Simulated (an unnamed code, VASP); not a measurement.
# Two plane-wave programs on Co

```
Co
1.0
     4.14431    0.00000    0.00000
    -2.07216    3.58908    0.00000
     0.00000    0.00000    2.54064
Co
3
Direct
  0.00000 0.00000 0.00000
  0.33333 0.66667 0.50000
  0.66667 0.33333 0.50000
```

Alike in both runs: task relaxation of cell and atoms; functional PBEsol; k mesh 6 × 6 × 6; occupations gaussian, width 0.1 eV; collinear spin.

|  | VASP | unnamed code |
| --- | --- | --- |
| version | VASP 6.6.1 | unnamed code |
| potentials or method | VASP PAW PBE potentials, release 64 (Co), cutoff 600 eV | scalar-relativistic, plane waves, PAW |
| valence electrons in the cell | 27 | 51 |

|  | VASP | unnamed code | unnamed code less VASP |
| --- | --- | --- | --- |
| gap on the k mesh at the Fermi level, each at its own relaxed structure (eV) | none | none | - |
| net moment per atom (μB) | 1.64 | 1.66 | +0.015 |
| size of the moment on the site where the two differ most (μB) | 1.60 | 1.67 | +0.066 |
| relaxed volume (Å³/atom) | 10.54 | 10.58 | +0.037 |
| relaxed cell length with the largest relative difference (Å) | 3.901 | 3.907 | +0.0055 |

VASP's potentials were made for PBE, not for PBEsol. Site moments also hang on the region over which each program counts them. A gap of «none» marks a metal or a gap that the smearing closes. VASP's potentials hold 27 valence electrons a cell and the unnamed code's 51, so a difference there can come from the potentials and not from the codes.

The k mesh is coarse, so the values compare programs but aren't converged. Noted on VASP's run: the volume moved by over 15 %.
